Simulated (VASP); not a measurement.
# SrMg (P4/mmm) in VASP: further runs

Runs on SrMg. Level: LDA. Tasks: electric field gradients.

Program: VASP 6.6.1. These are calculated values, not measurements. Logs are shortened: lines on timing, memory, paths and dates and some standing lists are left out, and cuts for length are marked.

## 1. The cell of the first run

It takes space group P4/mmm (No. 123, tetragonal). Conventional cell: a = 3.822 Å, b = 3.822 Å, c = 3.900 Å, α = 90.00°, β = 90.00°, γ = 90.00°. Within 4.4 Å of Sr (site symmetry 4/mmm) lie 8 Mg at 3.33 Å and 6 Sr at 3.82 to 3.90 Å. Mg (site symmetry 4/mmm) has 8 Sr at 3.33 Å and 6 Mg at 3.82 to 3.90 Å within 4.4 Å.

## 2. Electric field gradients, LDA (equal xx and yy strain of -2 %)

INCAR reads:

```
PREC = Accurate
ENCUT = 520
EDIFF = 1E-8
ISMEAR = -1
SIGMA = 0.05
LREAL = False
LASPH = True
NELM = 120
ALGO = Normal
ISIF = 2
LWAVE = False
LCHARG = False
GGA = CA
LEFG = True
NBANDS = 13
GGA_COMPAT = False
```

KPOINTS reads:

```
Automatic mesh
0
Gamma
  9 9 9
```

POSCAR reads:

```
SrMg
1.0
    3.8220000000      0.0000000000      0.0000000000
    0.0000000000      3.8220000000      0.0000000000
    0.0000000000      0.0000000000      3.9000000000
Sr Mg
1 1
Direct
    0.5000000000      0.5000000000      0.5000000000
    0.0000000000      0.0000000000      0.0000000000
```

Potentials or basis: VASP PAW LDA potentials, release 64 (Sr_sv, Mg).

Run with:

```sh
$ cat potpaw_LDA.64/Sr_sv/POTCAR potpaw_LDA.64/Mg/POTCAR > POTCAR
$ mpirun -np 1 vasp_std > vasp.out
```

OUTCAR:

```text
PREC = Accurate
   ENCUT = 520
   EDIFF = 1E-8
   ISMEAR = -1
   LREAL = False
   LASPH = True
   NELM = 120
   ISIF = 2
   GGA = CA

 ion  position               nearest neighbor table
   1  0.500  0.500  0.500-   2 3.33   2 3.33   2 3.33   2 3.33   2 3.33   2 3.33   2 3.33   2 3.33

   2  0.000  0.000  0.000-   1 3.33   1 3.33   1 3.33   1 3.33   1 3.33   1 3.33   1 3.33   1 3.33

  LATTYP: Found a simple tetragonal cell.
 ALAT       =     3.8220000000
 C/A-ratio  =     1.0204081633

  Lattice vectors:

 A1 = (   3.8220000000,   0.0000000000,   0.0000000000)
 A2 = (   0.0000000000,   3.8220000000,   0.0000000000)
 A3 = (   0.0000000000,   0.0000000000,   3.9000000000)

Analysis of symmetry for initial positions (statically):
=====================================================================
 Subroutine PRICEL returns:
 Original cell was already a primitive cell.

 Routine SETGRP: Setting up the symmetry group for a
 simple tetragonal supercell.

 Subroutine GETGRP returns: Found 16 space group operations
 (whereof 16 operations were pure point group operations)
 out of a pool of 16 trial point group operations.

The static configuration has the point symmetry D_4h.

Analysis of symmetry for dynamics (positions and initial velocities):
=====================================================================
 Subroutine PRICEL returns:
 Original cell was already a primitive cell.

 Routine SETGRP: Setting up the symmetry group for a
 simple tetragonal supercell.

 Subroutine GETGRP returns: Found 16 space group operations
 (whereof 16 operations were pure point group operations)
 out of a pool of 16 trial point group operations.

The dynamic configuration has the point symmetry D_4h.

 Subroutine INISYM returns: Found 16 space group operations
 (whereof 16 operations are pure point group operations),
 and found     1 'primitive' translations

----------------------------------------------------------------------------------------

                                     Primitive cell

  volume of cell :      56.9700

  direct lattice vectors                    reciprocal lattice vectors
     3.822000000  0.000000000  0.000000000     0.261643119  0.000000000  0.000000000
     0.000000000  3.822000000  0.000000000     0.000000000  0.261643119  0.000000000
     0.000000000  0.000000000  3.900000000     0.000000000  0.000000000  0.256410256

  length of vectors
     3.822000000  3.822000000  3.900000000     0.261643119  0.261643119  0.256410256

  position of ions in fractional coordinates (direct lattice)
     0.500000000  0.500000000  0.500000000
     0.000000000  0.000000000  0.000000000

  ion indices of the primitive-cell ions
   primitive index   ion index
                 1           1
                 2           2

----------------------------------------------------------------------------------------

 KPOINTS: Automatic mesh

Automatic generation of k-mesh.
 Grid dimensions read from file:
 generate k-points for:    9    9    9

 Generating k-lattice:

  Cartesian coordinates                     Fractional coordinates (reciprocal lattice)
     0.029071458  0.000000000  0.000000000     0.111111111  0.000000000  0.000000000
     0.000000000  0.029071458  0.000000000     0.000000000  0.111111111  0.000000000
     0.000000000  0.000000000  0.028490028     0.000000000  0.000000000  0.111111111

  Length of vectors
     0.029071458  0.029071458  0.028490028

  Shift w.r.t. Gamma in fractional coordinates (k-lattice)
     0.000000000  0.000000000  0.000000000

 Subroutine IBZKPT returns following result:
 ===========================================

 Found     75 irreducible k-points:

 Following reciprocal coordinates:
            Coordinates               Weight
  0.000000  0.000000  0.000000      1.000000
  0.111111  0.000000  0.000000      4.000000
  0.222222  0.000000  0.000000      4.000000
  0.333333  0.000000  0.000000      4.000000
  0.444444  0.000000  0.000000      4.000000
  0.111111  0.111111  0.000000      4.000000
[... 16 lines left out ...]
  0.333333  0.111111  0.111111     16.000000
  0.444444  0.111111  0.111111     16.000000
 [... further k-points ...]
   k-points           NKPTS =     75   k-points in BZ     NKDIM =     75   number of bands    NBANDS=     13
   number of dos      NEDOS =    301   number of ions     NIONS =      2
   total plane-waves  NPLWV =  23520
   dimension x,y,z NGX =    28 NGY =   28 NGZ =   30
   dimension x,y,z NGXF=    56 NGYF=   56 NGZF=   60
   ions per type =               1   1
   NGX,Y,Z   is equivalent  to a cutoff of  12.18, 12.18, 12.79 a.u.
   NGXF,Y,Z  is equivalent  to a cutoff of  24.36, 24.36, 25.58 a.u.
 SYSTEM =  unknown system
   PREC   = accura    normal or accurate (medium, high low for compatibility)
   ISTART =      0    job   : 0-new  1-cont  2-samecut
   ICHARG =      2    charge: 1-file 2-atom 10-const
   ISPIN  =      1    spin polarized calculation?
   LNONCOLLINEAR =      F non collinear calculations
   LSORBIT =      F    spin-orbit coupling
   LASPH  =      T    aspherical Exc in radial PAW
   ENCUT  =  520.0 eV  38.22 Ry    6.18 a.u.   7.11  7.11  7.25*2*pi/ulx,y,z
   NELM   =    120;   NELMIN=  2; NELMDL= -5     # of ELM steps
   EDIFF  = 0.1E-07   stopping-criterion for ELM
   LREAL  =      F    real-space projection
   EDIFFG = 0.1E-06   stopping-criterion for IOM
   NSW    =      0    number of steps for IOM
   IBRION =     -1    ionic relax: 0-MD 1-quasi-New 2-CG
   NFREE  =      0    steps in history (QN), initial steepest desc. (CG)
   ISIF   =      2    stress and relaxation
   ISYM   =      2    0-nonsym 1-usesym 2-fastsym
   POTIM  = 0.5000    time-step for ionic-motion
   TEBEG  =    0.0;   TEEND  =   0.0 temperature during run
   PSTRESS=    0.0 pullay stress
   NELECT =      12.0000    total number of electrons
   NUPDOWN=      -1.0000    fix difference up-down
   EMIN   =  10.00;   EMAX   =-10.00  energy-range for DOS
   EFERMI =   0.00;   METHOD = LEGACY
   ISMEAR =    -1;   SIGMA  =   0.05  broadening in eV -4-tet -1-fermi 0-gaus
   EFERMI_NEDOS =   21; number of points for ismear=-14 and -15
   IALGO  =     38    algorithm
   IMIX   =      4    mixing-type and parameters
     AMIX     =   0.40;   BMIX     =  1.00
     AMIX_MAG =   1.60;   BMIX_MAG =  1.00
  volume/ion in A,a.u.               =      28.48       192.23
  Fermi-wavevector in a.u.,A,eV,Ry     =   0.974062  1.840710 12.909163  0.948797
  Thomas-Fermi vector in A             =   2.104492
   LORBIT       =      0    0 simple, 1 ext, 2 COOP (PROOUT), +10 PAW based schemes
   GGA     = CA    functional components
   LHFCALC =     F    Hartree Fock is set to
   AEXX    =    0.0000 exact exchange contribution
   IVDW    =     0    specifies the selected vdW correction
   LEPSILON=     F    determine dielectric tensor
   LRPA    =     F    only Hartree local field effects (RPA)
 non-spin polarized calculation
  energy-cutoff  :      520.00
  volume of cell :       56.97
 maximum number of plane-waves:      1553
   NGX = 15   NGY = 15   NGZ = 15

 number of electron      12.0000000 magnetization

 Free energy of the ion-electron system (eV)
  ---------------------------------------------------
  ext. energy  EPLUGINS =         0.00000000
  ---------------------------------------------------
  free energy    TOTEN  =        -3.78888217 eV

  energy without entropy =       -3.77822912  energy(sigma->0) =       -3.78355565

 E-fermi :   2.7968     XC(G=0):  -8.9998

 val. band max:        2.7811418300   @ k =   0.4444   0.2222   0.3333
 cond. band min:       2.8017520327   @ k =   0.4444   0.3333   0.2222
 fundamental gap:      0.0206102027
 Fermi energy:         2.7967525913

 k-point     1 :       0.0000    0.0000    0.0000
  band No.  band energies     occupation
      1     -32.5259      2.00000
      2     -14.5853      2.00000
      3     -14.5643      2.00000
      4     -14.5643      2.00000
      5      -2.5426      2.00000
      6       3.3259      0.00005
      7       3.3831      0.00002
      8       7.1968      0.00000
      9       7.5552      0.00000
     10       7.5552      0.00000
     11       7.9492      0.00000
     12       7.9492      0.00000
     13       8.1043      0.00000
[... 354 lines left out ...]
  band No.  band energies     occupation
      1     -32.4988      2.00000
      2     -14.9110      2.00000
      3     -14.5823      2.00000
      4     -14.5691      2.00000
      5      -0.0516      2.00000
      6       1.0443      2.00000
      7       4.2486      0.00000
      8       4.7062      0.00000
      9       5.3411      0.00000
     10       7.2797      0.00000
     11       9.3344      0.00000
     12       9.4641      0.00000
     13      10.5858      0.00000

 [... further k-points ...]

------------------------ aborting loop because EDIFF is reached ----------------------------------------

  FORCE on cell =-STRESS in cart. coord.  units (eV):
  Direction    XX          YY          ZZ          XY          YZ          ZX
  --------------------------------------------------------------------------------------
  -------------------------------------------------------------------------------------
  Total        1.7503813      1.7503813      1.6351431      0.0000000     -0.0000000      0.0000000
  in kB       49.2263079     49.2263079     45.9854437      0.0000000     -0.0000000      0.0000000
  external PRESSURE =      48.1460198 kB  Pullay stress =       0.0000000 kB

 VOLUME and BASIS-vectors are now :
 -----------------------------------------------------------------------------
  energy-cutoff  :      520.00
  volume of cell :       56.97
      direct lattice vectors                 reciprocal lattice vectors
     3.822000000  0.000000000  0.000000000     0.261643119  0.000000000  0.000000000
     0.000000000  3.822000000  0.000000000     0.000000000  0.261643119  0.000000000
     0.000000000  0.000000000  3.900000000     0.000000000  0.000000000  0.256410256

 POSITION                                       TOTAL-FORCE (eV/Angst)
 -----------------------------------------------------------------------------------
      1.91100      1.91100      1.95000         0.000000      0.000000      0.000000
      0.00000      0.00000      0.00000         0.000000      0.000000      0.000000
 -----------------------------------------------------------------------------------
    total drift:                                0.000000      0.000000      0.000000

  FREE ENERGIE OF THE ION-ELECTRON SYSTEM (eV)
  ---------------------------------------------------
  free  energy   TOTEN  =        -3.7888821676 eV

  energy  without entropy=       -3.7782291226  energy(sigma->0) =       -3.78355565

 Electric field gradients (V/A^2)
---------------------------------------------------------------------
 ion       V_xx      V_yy      V_zz      V_xy      V_xz      V_yz
---------------------------------------------------------------------
   1       2.507     2.507    -5.014    -0.000    -0.000    -0.000
   2      -0.054    -0.054     0.108     0.000     0.000    -0.000
---------------------------------------------------------------------

 Electric field gradients after diagonalization (V/A^2)
 (convention: |V_zz| > |V_xx| > |V_yy|)
----------------------------------------------------------------------
 ion       V_xx      V_yy      V_zz     asymmetry (V_yy - V_xx)/ V_zz
----------------------------------------------------------------------
   1       2.507     2.507    -5.014       0.000
   2      -0.054    -0.054     0.108       0.000
----------------------------------------------------------------------

           NMR quadrupolar parameters

 Cq : quadrupolar parameter    Cq=e*Q*V_zz/h
 eta: asymmetry parameters     (V_yy - V_xx)/ V_zz
 Q  : nuclear electric quadrupole moment in mb (millibarn)
----------------------------------------------------------------------
 ion       Cq(MHz)       eta       Q (mb)
----------------------------------------------------------------------
   1      -0.012       0.000       1.000
   2       0.000       0.000       1.000
----------------------------------------------------------------------
```

Wall time 52 s (1 thread of Intel Xeon (Emerald Rapids), shared host); peak memory 0.19 GiB.

What came out:

- Free energy: -3.7889 eV
- Pressure: 4.8 GPa
- Band gap on the k mesh: zero (bands 6 and 7 overlap by 1.36 eV)
- Largest electric field gradient by atom: Sr -5.0; Mg +0.1 V/Å²

Electric field gradients, principal values (V/Å²):
```
atom   least  middle  greatest (by size)
1 Sr   2.507   2.507              -5.014
2 Mg  -0.054  -0.054               0.108
```

Caveat: the cell differs from its parent crystal (equal xx and yy strain of -2 %); the cell stands under pressure; without QUAD_EFG the Cq values of the log hold for a quadrupole moment of 1 mb, not for the nuclei.

(Part 1 of 2 ends here.)

The gap in the log of VASP goes by the Fermi energy; the results here count the filled bands.